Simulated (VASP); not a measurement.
# Pt (Fm-3m) in VASP: single point with PBEsol

Aim: the single point of Pt with PBEsol.

All numbers are computed with VASP 6.6.1; they aren't measurements. Logs are shortened: lines on timing, memory, paths and dates and some standing lists are left out, and cuts for length are marked.

## 1. The cell of the first run

The structure is cubic, space group Fm-3m (No. 225). The conventional cell has a = 3.630 Å, b = 3.630 Å, c = 3.630 Å, α = 90.00°, β = 90.00°, γ = 90.00°. Pt (site symmetry m-3m) has 12 Pt at 2.57 Å within 3.4 Å.

## 2. Single point, PBEsol

File INCAR:

```
PREC     = Accurate       # precision mode
ENCUT    = 500            # plane-wave cutoff, eV
EDIFF    = 1E-6           # SCF threshold, eV
ISMEAR   = -1             # smearing method
SIGMA    = 0.05           # smearing width, eV
LREAL    = F              # projectors in reciprocal space
LASPH    = T              # aspherical terms in the spheres
NELM     = 120            # most SCF steps
ALGO     = Normal         # electronic algorithm
ISIF     = 2              # what is computed and relaxed
LWAVE    = F              # write WAVECAR
LCHARG   = T              # write CHGCAR
GGA      = PS             # functional
LELF     = T              # ELF
LVHAR    = T            
NBANDS   = 11             # bands
GGA_COMPAT= F
```

File KPOINTS:

```
regular mesh
0
Gamma
  18 18 18
```

File POSCAR:

```
Pt
1.0
    0.0000000000      1.8150721438      1.8150721438
    1.8150721438      0.0000000000      1.8150721438
    1.8150721438      1.8150721438      0.0000000000
Pt
1
Direct
    0.0000000000      0.0000000000      0.0000000000
```

Potentials or basis: VASP PAW PBE potentials, release 64 (Pt).

On the command line:

```bash
$ cat potpaw_PBE.64/Pt/POTCAR > POTCAR
$ mpirun -np 1 vasp_std > vasp.out
```

OUTCAR:

```text
PREC = Accurate
   ENCUT = 500
   EDIFF = 1E-6
   ISMEAR = -1
   LREAL = F
   LASPH = T
   NELM = 120
   ISIF = 2
   GGA = PS

 ion  position               nearest neighbor table
   1  0.000  0.000  0.000-

  LATTYP: Found a face centered cubic cell.
 ALAT       =     3.6301442876

  Lattice vectors:

 A1 = (   0.0000000000,   1.8150721438,   1.8150721438)
 A2 = (   1.8150721438,   0.0000000000,   1.8150721438)
 A3 = (   1.8150721438,   1.8150721438,   0.0000000000)

Analysis of symmetry for initial positions (statically):
=====================================================================
 Subroutine PRICEL returns:
 Original cell was already a primitive cell.

 Routine SETGRP: Setting up the symmetry group for a
 face centered cubic supercell.

 Subroutine GETGRP returns: Found 48 space group operations
 (whereof 48 operations were pure point group operations)
 out of a pool of 48 trial point group operations.

The static configuration has the point symmetry O_h .

Analysis of symmetry for dynamics (positions and initial velocities):
=====================================================================
 Subroutine PRICEL returns:
 Original cell was already a primitive cell.

 Routine SETGRP: Setting up the symmetry group for a
 face centered cubic supercell.

 Subroutine GETGRP returns: Found 48 space group operations
 (whereof 48 operations were pure point group operations)
 out of a pool of 48 trial point group operations.

The dynamic configuration has the point symmetry O_h .

 Subroutine INISYM returns: Found 48 space group operations
 (whereof 48 operations are pure point group operations),
 and found     1 'primitive' translations

----------------------------------------------------------------------------------------

                                     Primitive cell

  volume of cell :      11.9595

  direct lattice vectors                    reciprocal lattice vectors
     0.000000000  1.815072144  1.815072144    -0.275471144  0.275471144  0.275471144
     1.815072144  0.000000000  1.815072144     0.275471144 -0.275471144  0.275471144
     1.815072144  1.815072144  0.000000000     0.275471144  0.275471144 -0.275471144

  length of vectors
     2.566899642  2.566899642  2.566899642     0.477130018  0.477130018  0.477130018

  position of ions in fractional coordinates (direct lattice)
     0.000000000  0.000000000  0.000000000

  ion indices of the primitive-cell ions
   primitive index   ion index
                 1           1

----------------------------------------------------------------------------------------

 KPOINTS: regular mesh

Automatic generation of k-mesh.
 Grid dimensions read from file:
 generate k-points for:   18   18   18

 Generating k-lattice:

  Cartesian coordinates                     Fractional coordinates (reciprocal lattice)
    -0.015303952  0.015303952  0.015303952     0.055555556  0.000000000  0.000000000
     0.015303952 -0.015303952  0.015303952     0.000000000  0.055555556  0.000000000
     0.015303952  0.015303952 -0.015303952     0.000000000  0.000000000  0.055555556

  Length of vectors
     0.026507223  0.026507223  0.026507223

  Shift w.r.t. Gamma in fractional coordinates (k-lattice)
     0.000000000  0.000000000  0.000000000

 Subroutine IBZKPT returns following result:
 ===========================================

 Found    195 irreducible k-points:

 Following reciprocal coordinates:
            Coordinates               Weight
  0.000000  0.000000  0.000000      1.000000
  0.055556  0.000000  0.000000      8.000000
  0.111111  0.000000  0.000000      8.000000
  0.166667  0.000000  0.000000      8.000000
  0.222222  0.000000  0.000000      8.000000
  0.277778  0.000000  0.000000      8.000000
[... 16 lines left out ...]
 -0.277778  0.055556  0.000000     24.000000
 -0.222222  0.055556  0.000000     24.000000
 [... further k-points ...]
   k-points           NKPTS =    195   k-points in BZ     NKDIM =    195   number of bands    NBANDS=     11
   number of dos      NEDOS =    301   number of ions     NIONS =      1
   total plane-waves  NPLWV =   8000
   dimension x,y,z NGX =    20 NGY =   20 NGZ =   20
   dimension x,y,z NGXF=    40 NGYF=   40 NGZF=   40
   ions per type =               1
   NGX,Y,Z   is equivalent  to a cutoff of  12.95, 12.95, 12.95 a.u.
   NGXF,Y,Z  is equivalent  to a cutoff of  25.91, 25.91, 25.91 a.u.
 SYSTEM =  unknown system
   PREC   = accura    normal or accurate (medium, high low for compatibility)
   ISTART =      0    job   : 0-new  1-cont  2-samecut
   ICHARG =      2    charge: 1-file 2-atom 10-const
   ISPIN  =      1    spin polarized calculation?
   LNONCOLLINEAR =      F non collinear calculations
   LSORBIT =      F    spin-orbit coupling
   LASPH  =      T    aspherical Exc in radial PAW
   ENCUT  =  500.0 eV  36.75 Ry    6.06 a.u.   4.68  4.68  4.68*2*pi/ulx,y,z
   NELM   =    120;   NELMIN=  2; NELMDL= -5     # of ELM steps
   EDIFF  = 0.1E-05   stopping-criterion for ELM
   LREAL  =      F    real-space projection
   EDIFFG = 0.1E-04   stopping-criterion for IOM
   NSW    =      0    number of steps for IOM
   IBRION =     -1    ionic relax: 0-MD 1-quasi-New 2-CG
   NFREE  =      0    steps in history (QN), initial steepest desc. (CG)
   ISIF   =      2    stress and relaxation
   ISYM   =      2    0-nonsym 1-usesym 2-fastsym
   POTIM  = 0.5000    time-step for ionic-motion
   TEBEG  =    0.0;   TEEND  =   0.0 temperature during run
   PSTRESS=    0.0 pullay stress
   NELECT =      10.0000    total number of electrons
   NUPDOWN=      -1.0000    fix difference up-down
   EMIN   =  10.00;   EMAX   =-10.00  energy-range for DOS
   EFERMI =   0.00;   METHOD = LEGACY
   ISMEAR =    -1;   SIGMA  =   0.05  broadening in eV -4-tet -1-fermi 0-gaus
   EFERMI_NEDOS =   21; number of points for ismear=-14 and -15
   IALGO  =     38    algorithm
   IMIX   =      4    mixing-type and parameters
     AMIX     =   0.40;   BMIX     =  1.00
     AMIX_MAG =   1.60;   BMIX_MAG =  1.00
  volume/ion in A,a.u.               =      11.96        80.71
  Fermi-wavevector in a.u.,A,eV,Ry     =   1.542307  2.914538 32.364343  2.378712
  Thomas-Fermi vector in A             =   2.648130
   LORBIT       =      0    0 simple, 1 ext, 2 COOP (PROOUT), +10 PAW based schemes
   GGA     = PS    functional components
   LHFCALC =     F    Hartree Fock is set to
   AEXX    =    0.0000 exact exchange contribution
   IVDW    =     0    specifies the selected vdW correction
   LEPSILON=     F    determine dielectric tensor
   LRPA    =     F    only Hartree local field effects (RPA)
 non-spin polarized calculation
  energy-cutoff  :      500.00
  volume of cell :       11.96
 maximum number of plane-waves:       316
   NGX =  9   NGY =  9   NGZ =  9

 number of electron      10.0000000 magnetization

 Free energy of the ion-electron system (eV)
  ---------------------------------------------------
  ext. energy  EPLUGINS =         0.00000000
  ---------------------------------------------------
  free energy    TOTEN  =        -6.05692211 eV

  energy without entropy =       -6.04565900  energy(sigma->0) =       -6.05129056

 E-fermi :  16.2073     XC(G=0): -15.0319

 val. band max:       16.2036486206   @ k =  -0.4444   0.2778   0.0000
 cond. band min:      16.2085921163   @ k =  -0.4444   0.1111   0.0556
 fundamental gap:      0.0049434957
 Fermi energy:        16.2072974203

 k-point     1 :       0.0000    0.0000    0.0000
  band No.  band energies     occupation
      1       2.9934      2.00000
      2      10.6601      2.00000
      3      10.6601      2.00000
      4      10.6601      2.00000
      5      13.8316      2.00000
      6      13.8316      2.00000
      7      29.7647      0.00000
      8      36.1106      0.00000
      9      36.1106      0.00000
     10      36.1106      0.00000
     11      42.3159      0.00000

 k-point     2 :       0.0556    0.0000    0.0000
  band No.  band energies     occupation
      1       3.1524      2.00000
      2      10.5728      2.00000
      3      10.7298      2.00000
      4      10.7298      2.00000
      5      13.7829      2.00000
      6      13.7830      2.00000
      7      30.0497      0.00000
      8      35.3991      0.00000
      9      36.3852      0.00000
     10      36.3852      0.00000
     11      43.2203      0.00000

 k-point     3 :       0.1111    0.0000    0.0000
  band No.  band energies     occupation
      1       3.6103      2.00000
      2      10.3525      2.00000
      3      10.9125      2.00000
      4      10.9125      2.00000
      5      13.6758      2.00000
      6      13.6758      2.00000
      7      30.8326      0.00000
      8      33.9603      0.00000
      9      37.1878      0.00000
     10      37.1878      0.00000
     11      44.9855      0.00000

 k-point     4 :       0.1667    0.0000    0.0000
  band No.  band energies     occupation
      1       4.3006      2.00000
      2      10.1173      2.00000
      3      11.1177      2.00000
      4      11.1177      2.00000
      5      13.6294      2.00000
      6      13.6294      2.00000
      7      31.6647      0.00000
      8      32.6932      0.00000
      9      38.4595      0.00000
     10      38.4595      0.00000
     11      44.5047      0.00000
[... 239 lines left out ...]
 k-point    22 :      -0.3333    0.0556    0.0000
  band No.  band energies     occupation
      1       6.1677      2.00000
      2      10.7636      2.00000
      3      10.9227      2.00000
      4      11.5746      2.00000
      5      14.7713      2.00000
      6      15.8781      1.99724
      7      27.4583      0.00000
      8      31.4851      0.00000
      9      38.0267      0.00000
     10      40.1128      0.00000
     11      42.9586      0.00000

 k-point    23 :      -0.2778    0.0556    0.0000
  band No.  band energies     occupation
      1       5.9787      2.00000
      2      10.4793      2.00000
      3      11.0292      2.00000
      4      11.1357      2.00000
      5      14.0314      2.00000
      6      15.1393      2.00000
      7      29.0174      0.00000
      8      32.8738      0.00000
      9      39.4016      0.00000
     10      40.8968      0.00000
     11      42.4267      0.00000

 k-point    24 :      -0.2222    0.0556    0.0000
  band No.  band energies     occupation
      1       5.4531      2.00000
      2       9.9646      2.00000
      3      11.1972      2.00000
      4      11.2920      2.00000
      5      13.4616      2.00000
      6      14.4921      2.00000
      7      30.4250      0.00000
      8      33.4561      0.00000
      9      39.3230      0.00000
     10      40.8392      0.00000
     11      41.6585      0.00000

 [... further k-points ...]

------------------------ aborting loop because EDIFF is reached ----------------------------------------

  FORCE on cell =-STRESS in cart. coord.  units (eV):
  Direction    XX          YY          ZZ          XY          YZ          ZX
  --------------------------------------------------------------------------------------
  -------------------------------------------------------------------------------------
  Total        9.0062970      9.0062970      9.0062970     -0.0000000     -0.0000000     -0.0000000
  in kB     1206.5495954   1206.5495954   1206.5495954     -0.0000000     -0.0000000     -0.0000000
  external PRESSURE =    1206.5495954 kB  Pullay stress =       0.0000000 kB

 VOLUME and BASIS-vectors are now :
 -----------------------------------------------------------------------------
  energy-cutoff  :      500.00
  volume of cell :       11.96
      direct lattice vectors                 reciprocal lattice vectors
     0.000000000  1.815072144  1.815072144    -0.275471144  0.275471144  0.275471144
     1.815072144  0.000000000  1.815072144     0.275471144 -0.275471144  0.275471144
     1.815072144  1.815072144  0.000000000     0.275471144  0.275471144 -0.275471144

 POSITION                                       TOTAL-FORCE (eV/Angst)
 -----------------------------------------------------------------------------------
      0.00000      0.00000      0.00000         0.000000     -0.000000     -0.000000
 -----------------------------------------------------------------------------------
    total drift:                                0.000000      0.000000      0.000000

  FREE ENERGIE OF THE ION-ELECTRON SYSTEM (eV)
  ---------------------------------------------------
  free  energy   TOTEN  =        -6.0569221137 eV

  energy  without entropy=       -6.0456590040  energy(sigma->0) =       -6.05129056
```

Wall time 21 s (1 thread of Intel Xeon 8481C, shared host); peak memory 0.15 GiB.

Results:

* Free energy: -6.0569 eV
* Pressure: 120.7 GPa
* Band gap on the k mesh: zero (bands 5 and 6 overlap by 3.37 eV)

Caveat: the cell stands under pressure; the PAW data sets were made with another functional, which shifts forces and pressure a little; spin-orbit coupling is left out, which moves the levels of the heavy elements.
